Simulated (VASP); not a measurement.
# WS2 (P6_3/mmc) in VASP: further runs

Runs on WS2. Level: PBE. Tasks: single point, relaxation of cell and atoms.

Program: VASP 6.6.1. These are calculated values, not measurements. Logs are shortened: lines on timing, memory, paths and dates and some standing lists are left out, and cuts for length are marked.

## Step 1: The cell of the first run

Symmetry: P6_3/mmc, No. 194, hexagonal system. Conventional cell: a = 3.188 Å, b = 3.188 Å, c = 14.871 Å, α = 90.00°, β = 90.00°, γ = 120.00°. Within 3.2 Å of W (site symmetry -6m2) lie 6 S at 2.42 Å and 6 W at 3.19 Å. Within 3.2 Å of S (site symmetry 3m) lie 3 W at 2.42 Å and 7 S at 3.14 to 3.19 Å.

## Step 2: Single point, PBE

Input file INCAR:

```
ALGO = Normal ; EDIFF = 1E-6
ENCUT = 520 ; GGA = PE
ISIF = 2 ; ISMEAR = 0
LASPH = True ; LCHARG = False
LREAL = False ; LWAVE = False
NBANDS = 35 ; NELM = 100
PREC = Accurate ; SIGMA = 0.02
```

Input file KPOINTS:

```
k-points
0
Gamma
  12 12 2
```

Input file POSCAR:

```
WS2
1.0
    3.1877751740      0.0000000029      0.0000000000
   -1.5938875895      2.7606942808      0.0000000000
    0.0000000000      0.0000000000     14.8712784403
W S
2 4
Direct
    0.3333333333      0.6666666667      0.2500000000
    0.6666666667      0.3333333333      0.7500000000
    0.3333333333      0.6666666667      0.6443541067
    0.6666666667      0.3333333333      0.1443541067
    0.3333333333      0.6666666667      0.8556458933
    0.6666666667      0.3333333333      0.3556458933
```

Potentials or basis: VASP PAW PBE potentials, release 64 (W_sv, S).

Launch:

```console
$ cat potpaw_PBE.64/W_sv/POTCAR potpaw_PBE.64/S/POTCAR > POTCAR
$ mpirun -np 1 vasp_std > vasp.out
```

OUTCAR:

```text
EDIFF = 1E-6
   ENCUT = 520
   GGA = PE
   ISIF = 2
   ISMEAR = 0
   LASPH = True
   LREAL = False
   NELM = 100
   PREC = Accurate

 ion  position               nearest neighbor table
   1  0.333  0.667  0.250-   4 2.42   6 2.42   4 2.42   6 2.42   4 2.42   6 2.42
   2  0.667  0.333  0.750-   3 2.42   5 2.42   3 2.42   5 2.42   3 2.42   5 2.42
   3  0.333  0.667  0.644-   2 2.42   2 2.42   2 2.42
   4  0.667  0.333  0.144-   1 2.42   1 2.42   1 2.42
   5  0.333  0.667  0.856-   2 2.42   2 2.42   2 2.42
   6  0.667  0.333  0.356-   1 2.42   1 2.42   1 2.42

  LATTYP: Found a hexagonal cell.
 ALAT       =     3.1877751740
 C/A-ratio  =     4.6650963850

  Lattice vectors:

 A1 = (   3.1877751740,   0.0000000029,   0.0000000000)
 A2 = (  -1.5938875895,   2.7606942808,   0.0000000000)
 A3 = (   0.0000000000,   0.0000000000,  14.8712784403)

Analysis of symmetry for initial positions (statically):
=====================================================================
 Subroutine PRICEL returns:
 Original cell was already a primitive cell.

 Routine SETGRP: Setting up the symmetry group for a
 hexagonal supercell.

 Subroutine GETGRP returns: Found 24 space group operations
 (whereof 12 operations were pure point group operations)
 out of a pool of 24 trial point group operations.

The static configuration has the point symmetry D_3d.
 The point group associated with its full space group is D_6h.

Analysis of symmetry for dynamics (positions and initial velocities):
=====================================================================
 Subroutine PRICEL returns:
 Original cell was already a primitive cell.

 Routine SETGRP: Setting up the symmetry group for a
 hexagonal supercell.

 Subroutine GETGRP returns: Found 24 space group operations
 (whereof 12 operations were pure point group operations)
 out of a pool of 24 trial point group operations.

The dynamic configuration has the point symmetry D_3d.
 The point group associated with its full space group is D_6h.

 Subroutine INISYM returns: Found 24 space group operations
 (whereof 12 operations are pure point group operations),
 and found     1 'primitive' translations

----------------------------------------------------------------------------------------

                                     Primitive cell

  volume of cell :     130.8743

  direct lattice vectors                    reciprocal lattice vectors
     3.187775174  0.000000003  0.000000000     0.313698409  0.181113861  0.000000000
    -1.593887589  2.760694281  0.000000000    -0.000000000  0.362227722  0.000000000
     0.000000000  0.000000000 14.871278440     0.000000000  0.000000000  0.067243714

  length of vectors
     3.187775174  3.187775174 14.871278440     0.362227722  0.362227722  0.067243714

  position of ions in fractional coordinates (direct lattice)
     0.333333333  0.666666667  0.250000000
     0.666666667  0.333333333  0.750000000
     0.333333333  0.666666667  0.644354107
     0.666666667  0.333333333  0.144354107
     0.333333333  0.666666667  0.855645893
     0.666666667  0.333333333  0.355645893

  ion indices of the primitive-cell ions
   primitive index   ion index
                 1           1
                 2           2
                 3           3
                 4           4
                 5           5
                 6           6

----------------------------------------------------------------------------------------

 KPOINTS: k-points

Automatic generation of k-mesh.
 Grid dimensions read from file:
 generate k-points for:   12   12    2

 Generating k-lattice:

  Cartesian coordinates                     Fractional coordinates (reciprocal lattice)
     0.026141534  0.015092822  0.000000000     0.083333333  0.000000000  0.000000000
    -0.000000000  0.030185643  0.000000000     0.000000000  0.083333333  0.000000000
     0.000000000  0.000000000  0.033621857     0.000000000  0.000000000  0.500000000

  Length of vectors
     0.030185643  0.030185643  0.033621857

  Shift w.r.t. Gamma in fractional coordinates (k-lattice)
     0.000000000  0.000000000  0.000000000

 Subroutine IBZKPT returns following result:
 ===========================================

 Found     38 irreducible k-points:

 Following reciprocal coordinates:
            Coordinates               Weight
  0.000000  0.000000  0.000000      1.000000
  0.083333  0.000000  0.000000      6.000000
  0.166667  0.000000  0.000000      6.000000
  0.250000  0.000000  0.000000      6.000000
  0.333333  0.000000  0.000000      6.000000
  0.416667  0.000000  0.000000      6.000000
[... 16 lines left out ...]
  0.250000  0.000000  0.500000      6.000000
  0.333333  0.000000  0.500000      6.000000
 [... further k-points ...]
   k-points           NKPTS =     38   k-points in BZ     NKDIM =     38   number of bands    NBANDS=     35
   number of dos      NEDOS =    301   number of ions     NIONS =      6
   total plane-waves  NPLWV =  64512
   dimension x,y,z NGX =    24 NGY =   24 NGZ =  112
   dimension x,y,z NGXF=    48 NGYF=   48 NGZF=  224
   ions per type =               2   4
   NGX,Y,Z   is equivalent  to a cutoff of  12.52, 12.52, 12.52 a.u.
   NGXF,Y,Z  is equivalent  to a cutoff of  25.03, 25.03, 25.04 a.u.
 SYSTEM =  unknown system
   PREC   = accura    normal or accurate (medium, high low for compatibility)
   ISTART =      0    job   : 0-new  1-cont  2-samecut
   ICHARG =      2    charge: 1-file 2-atom 10-const
   ISPIN  =      1    spin polarized calculation?
   LNONCOLLINEAR =      F non collinear calculations
   LSORBIT =      F    spin-orbit coupling
   LASPH  =      T    aspherical Exc in radial PAW
   ENCUT  =  520.0 eV  38.22 Ry    6.18 a.u.   5.93  5.93 27.65*2*pi/ulx,y,z
   NELM   =    100;   NELMIN=  2; NELMDL= -5     # of ELM steps
   EDIFF  = 0.1E-05   stopping-criterion for ELM
   LREAL  =      F    real-space projection
   EDIFFG = 0.1E-04   stopping-criterion for IOM
   NSW    =      0    number of steps for IOM
   IBRION =     -1    ionic relax: 0-MD 1-quasi-New 2-CG
   NFREE  =      0    steps in history (QN), initial steepest desc. (CG)
   ISIF   =      2    stress and relaxation
   ISYM   =      2    0-nonsym 1-usesym 2-fastsym
   POTIM  = 0.5000    time-step for ionic-motion
   TEBEG  =    0.0;   TEEND  =   0.0 temperature during run
   PSTRESS=    0.0 pullay stress
   NELECT =      52.0000    total number of electrons
   NUPDOWN=      -1.0000    fix difference up-down
   EMIN   =  10.00;   EMAX   =-10.00  energy-range for DOS
   EFERMI =   0.00;   METHOD = LEGACY
   ISMEAR =     0;   SIGMA  =   0.02  broadening in eV -4-tet -1-fermi 0-gaus
   EFERMI_NEDOS =   21; number of points for ismear=-14 and -15
   IALGO  =     38    algorithm
   IMIX   =      4    mixing-type and parameters
     AMIX     =   0.40;   BMIX     =  1.00
     AMIX_MAG =   1.60;   BMIX_MAG =  1.00
  volume/ion in A,a.u.               =      21.81       147.20
  Fermi-wavevector in a.u.,A,eV,Ry     =   1.203533  2.274347 19.707911  1.448491
  Thomas-Fermi vector in A             =   2.339283
   LORBIT       =      0    0 simple, 1 ext, 2 COOP (PROOUT), +10 PAW based schemes
   GGA     = PE    functional components
   LHFCALC =     F    Hartree Fock is set to
   AEXX    =    0.0000 exact exchange contribution
   IVDW    =     0    specifies the selected vdW correction
   LEPSILON=     F    determine dielectric tensor
   LRPA    =     F    only Hartree local field effects (RPA)
 non-spin polarized calculation
 Gauss-broadening in eV      SIGMA  =   0.02
  energy-cutoff  :      520.00
  volume of cell :      130.87
 maximum number of plane-waves:      3558
 NGX is ok and might be reduce to    24
   NGX = 11   NGY = 11   NGZ = 55

 number of electron      52.0000001 magnetization

 Free energy of the ion-electron system (eV)
  ---------------------------------------------------
  ext. energy  EPLUGINS =         0.00000000
  ---------------------------------------------------
  free energy    TOTEN  =       -47.36393711 eV

  energy without entropy =      -47.36393711  energy(sigma->0) =      -47.36393711

 E-fermi :   5.0087     XC(G=0):  -9.4940

 val. band max:        4.6793796608   @ k =   0.0000   0.0000   0.0000
 cond. band min:       6.3211686928   @ k =   0.3333   0.3333   0.0000
 fundamental gap:      1.6417890320
 Fermi energy:         5.0086710264

 k-point     1 :       0.0000    0.0000    0.0000
  band No.  band energies     occupation
      1     -69.5334      2.00000
      2     -69.5334      2.00000
      3     -33.7614      2.00000
      4     -33.7614      2.00000
      5     -33.6175      2.00000
      6     -33.6175      2.00000
[... 27 lines left out ...]
     34       7.5329      0.00000
     35       9.5432      0.00000

 k-point     2 :       0.0833    0.0000    0.0000
  band No.  band energies     occupation
      1     -69.5323      2.00000
      2     -69.5323      2.00000
      3     -33.7574      2.00000
      4     -33.7574      2.00000
      5     -33.6397      2.00000
      6     -33.6397      2.00000
[... 27 lines left out ...]
     34       7.5924      0.00000
     35      10.0240      0.00000

 k-point     3 :       0.1667    0.0000    0.0000
  band No.  band energies     occupation
      1     -69.5293      2.00000
      2     -69.5293      2.00000
      3     -33.7465      2.00000
      4     -33.7465      2.00000
      5     -33.7001      2.00000
      6     -33.7001      2.00000
[... 27 lines left out ...]
     34       8.0820      0.00000
     35      10.8172      0.00000

 k-point     4 :       0.2500    0.0000    0.0000
  band No.  band energies     occupation
      1     -69.5253      2.00000
      2     -69.5252      2.00000
      3     -33.7815      2.00000
      4     -33.7815      2.00000
      5     -33.7316      2.00000
      6     -33.7316      2.00000
[... 27 lines left out ...]
     34       8.5921      0.00000
     35      11.1807      0.00000

 k-point     5 :       0.3333    0.0000    0.0000
  band No.  band energies     occupation
      1     -69.5212      2.00000
      2     -69.5212      2.00000
      3     -33.8619      2.00000
      4     -33.8619      2.00000
      5     -33.7167      2.00000
      6     -33.7167      2.00000
[... 638 lines left out ...]
 k-point    22 :       0.1667    0.0000    0.5000
  band No.  band energies     occupation
      1     -69.5293      2.00000
      2     -69.5293      2.00000
      3     -33.7465      2.00000
      4     -33.7465      2.00000
      5     -33.7001      2.00000
      6     -33.7001      2.00000
[... 27 lines left out ...]
     34       8.0763      0.00000
     35      11.0457      0.00000

 k-point    23 :       0.2500    0.0000    0.5000
  band No.  band energies     occupation
      1     -69.5253      2.00000
      2     -69.5253      2.00000
      3     -33.7815      2.00000
      4     -33.7815      2.00000
      5     -33.7316      2.00000
      6     -33.7316      2.00000
[... 27 lines left out ...]
     34       8.5810      0.00000
     35      11.3898      0.00000

 k-point    24 :       0.3333    0.0000    0.5000
  band No.  band energies     occupation
      1     -69.5212      2.00000
      2     -69.5212      2.00000
      3     -33.8619      2.00000
      4     -33.8619      2.00000
      5     -33.7167      2.00000
      6     -33.7167      2.00000
[... 27 lines left out ...]
     34       8.9467      0.00000
     35      11.1540      0.00000

 [... further k-points ...]

------------------------ aborting loop because EDIFF is reached ----------------------------------------

  FORCE on cell =-STRESS in cart. coord.  units (eV):
  Direction    XX          YY          ZZ          XY          YZ          ZX
  --------------------------------------------------------------------------------------
  -------------------------------------------------------------------------------------
  Total       -0.0298889     -0.0298889     -0.0336059     -0.0000000     -0.0000000      0.0000000
  in kB       -0.3659034     -0.3659034     -0.4114067     -0.0000000     -0.0000000      0.0000000
  external PRESSURE =      -0.3810712 kB  Pullay stress =       0.0000000 kB

 VOLUME and BASIS-vectors are now :
 -----------------------------------------------------------------------------
  energy-cutoff  :      520.00
  volume of cell :      130.87
      direct lattice vectors                 reciprocal lattice vectors
     3.187775174  0.000000003  0.000000000     0.313698409  0.181113861  0.000000000
    -1.593887589  2.760694281  0.000000000    -0.000000000  0.362227722  0.000000000
     0.000000000  0.000000000 14.871278440     0.000000000  0.000000000  0.067243714

 POSITION                                       TOTAL-FORCE (eV/Angst)
 -----------------------------------------------------------------------------------
     -0.00000      1.84046      3.71782         0.000000     -0.000000     -0.000000
      1.59389      0.92023     11.15346        -0.000000      0.000000     -0.000000
     -0.00000      1.84046      9.58237        -0.000000     -0.000000     -0.002596
      1.59389      0.92023      2.14673         0.000000      0.000000     -0.002596
     -0.00000      1.84046     12.72455        -0.000000     -0.000000      0.002596
      1.59389      0.92023      5.28891         0.000000      0.000000      0.002596
 -----------------------------------------------------------------------------------
    total drift:                               -0.000000      0.000000     -0.000000

  FREE ENERGIE OF THE ION-ELECTRON SYSTEM (eV)
  ---------------------------------------------------
  free  energy   TOTEN  =       -47.3639371140 eV

  energy  without entropy=      -47.3639371140  energy(sigma->0) =      -47.36393711
```

Wall time 2.5 min (1 thread of Intel Xeon Platinum 8488C (Sapphire Rapids), shared host); peak memory 0.31 GiB.

Results:

* Free energy: -47.3639 eV
* Pressure: 0.0 GPa
* Band gap on the k mesh: 1.64 eV (least direct gap 1.80 eV)

Forces on the atoms (eV/Å):
```
W    0.000  0.000  0.000
W    0.000  0.000  0.000
S    0.000  0.000 -0.003
S    0.000  0.000 -0.003
S    0.000  0.000  0.003
S    0.000  0.000  0.003
```

Levels at points of the mesh, in eV from the valence-band top:
| k point | band 24 | band 25 | band 26 | band 27 | band 28 | band 29 |
| --- | --- | --- | --- | --- | --- | --- |
| (0.00, 0.00, 0.00) | -1.78 | -0.41 | 0.00 | 2.70 | 2.70 | 2.70 |
| (0.50, 0.00, 0.00) | -1.44 | -1.10 | -1.09 | 2.66 | 2.67 | 3.08 |
| (0.00, 0.00, 0.50) | -1.79 | -0.18 | -0.18 | 2.70 | 2.70 | 2.70 |
| (0.50, 0.00, 0.50) | -1.45 | -1.10 | -1.10 | 2.66 | 2.66 | 3.11 |

Caveat: spin-orbit coupling is left out, which moves the levels of the heavy elements; this functional lacks dispersion, which binds layers or chains, so the pressure and a relaxed spacing across them are unreliable. A k mesh can miss the band edges.

## Step 3: Relaxation of cell and atoms, PBE

This run uses another cell than the first one, of 18.99 Å³/atom.

Input file INCAR:

```
ALGO = Normal
EDIFF = 1E-6
EDIFFG = -0.005
ENCUT = 600
GGA = PE
IBRION = 2
ISIF = 3
ISMEAR = 0
LASPH = T
LCHARG = F
LREAL = F
LWAVE = F
NELM = 100
NSW = 100
PREC = Accurate
SIGMA = 0.02
```

KPOINTS is that of step 2.

Input file POSCAR:

```
WS2
1.0
    3.1842228900      0.0000000000      0.0000000000
   -1.5921114500      2.7576179200      0.0000000000
    0.0000000000      0.0000000000     12.9782823600
W S
2 4
Direct
    0.3333333300      0.6666666700      0.2500000000
    0.6666666700      0.3333333300      0.7500000000
    0.3333333300      0.6666666700      0.6298049400
    0.6666666700      0.3333333300      0.1298049400
    0.3333333300      0.6666666700      0.8701950600
    0.6666666700      0.3333333300      0.3701950600
```

Potentials or basis: VASP PAW PBE potentials, release 64 (W_sv, S).

Launch:

```console
$ cat potpaw_PBE.64/W_sv/POTCAR potpaw_PBE.64/S/POTCAR > POTCAR
$ mpirun -np 1 vasp_std > vasp.out
```

Wall time 35 min (1 thread of Intel Xeon Platinum 8488C (Sapphire Rapids), shared host); peak memory 0.37 GiB.

The run converged. Its results:

```yaml
Free_energy: -47.3615 eV
Relaxed_volume: 21.04 Å³/atom
Relaxed_cell: a = 3.187 Å, b = 3.187 Å, c = 14.347 Å, α = 90.00°, β = 90.00°, γ = 120.00°
Space_group_after_relaxing_to_0.1_Å: P6_3/mmc (No. 194)
Energy_gained_by_relaxing: 5.8 meV/atom
Ionic_steps: 19
Pressure_after_relaxing: 0.0 GPa
Band_gap_on_the_k_mesh: 1.58 eV (least direct gap 1.79 eV)
```

Forces on the atoms (eV/Å):
```
W    0.000  0.000  0.000
W    0.000  0.000  0.000
S    0.000  0.000  0.002
S    0.000  0.000  0.002
S    0.000  0.000 -0.002
S    0.000  0.000 -0.002
```

The path:
| step | energy change (eV) | largest force (eV/Å) | pressure (GPa) | volume (Å³) |
| --- | --- | --- | --- | --- |
| 1 | 0.0000 | 0.2037 | 1.76 | 113.96 |
| 2 | 0.0291 | 0.6071 | -3.57 | 117.44 |
| 3 | -0.0083 | 0.0671 | -0.04 | 115.06 |
| 4 | -0.0083 | 0.0616 | -0.02 | 115.04 |
| 5 | -0.0099 | 0.0738 | 0.10 | 115.11 |
| 6 | -0.0113 | 0.0945 | 0.27 | 115.23 |
| 7 | -0.0099 | 0.1332 | 0.65 | 115.46 |
| 8 | -0.0115 | 0.1031 | 0.37 | 115.29 |
| 9 | -0.0123 | 0.1043 | 0.35 | 115.43 |
| 10 | -0.0144 | 0.1055 | 0.27 | 115.87 |
| 11 | -0.0182 | 0.1073 | 0.13 | 116.75 |
| 12 | -0.0242 | 0.1065 | -0.11 | 118.51 |
| 13 | -0.0312 | 0.0884 | -0.45 | 122.05 |
| 14 | -0.0311 | 0.0216 | -0.62 | 129.20 |
| 15 | -0.0334 | 0.0117 | -0.46 | 125.60 |
| 16 | -0.0344 | 0.0774 | 0.43 | 126.05 |
| 17 | -0.0346 | 0.0500 | 0.15 | 125.91 |
| 18 | -0.0349 | 0.0256 | -0.03 | 126.38 |
| 19 | -0.0350 | 0.0024 | 0.02 | 126.23 |

Final structure:
```xyz
6
Lattice="3.1874 0.0000 0.0000 -1.5937 2.7604 0.0000 0.0000 0.0000 14.3472" Properties=species:S:1:pos:R:3 pbc="T T T"
W     0.0000    1.8403    3.5868
W     1.5937    0.9201   10.7604
S     0.0000    1.8403    9.1891
S     1.5937    0.9201    2.0155
S     0.0000    1.8403   12.3317
S     1.5937    0.9201    5.1581
```

Levels at points of the mesh, in eV from the valence-band top:
| k point | band 22 | band 23 | band 24 | band 25 | band 26 | band 27 | band 28 | band 29 | band 30 | band 31 |
| --- | --- | --- | --- | --- | --- | --- | --- | --- | --- | --- |
| (0.00, 0.00, 0.00) | -1.85 | -1.84 | -1.84 | -0.52 | 0.00 | 2.64 | 2.64 | 2.64 | 2.64 | 2.78 |
| (0.50, 0.00, 0.00) | -2.37 | -1.52 | -1.50 | -1.17 | -1.15 | 2.60 | 2.61 | 3.01 | 3.09 | 3.65 |
| (0.00, 0.00, 0.50) | -1.85 | -1.85 | -1.85 | -0.21 | -0.21 | 2.64 | 2.64 | 2.64 | 2.64 | 2.79 |
| (0.50, 0.00, 0.50) | -2.38 | -1.51 | -1.51 | -1.16 | -1.16 | 2.60 | 2.60 | 3.05 | 3.05 | 3.79 |

Caveat: spin-orbit coupling is left out, which moves the levels of the heavy elements; this functional lacks dispersion, which binds layers or chains, so the pressure and a relaxed spacing across them are unreliable.
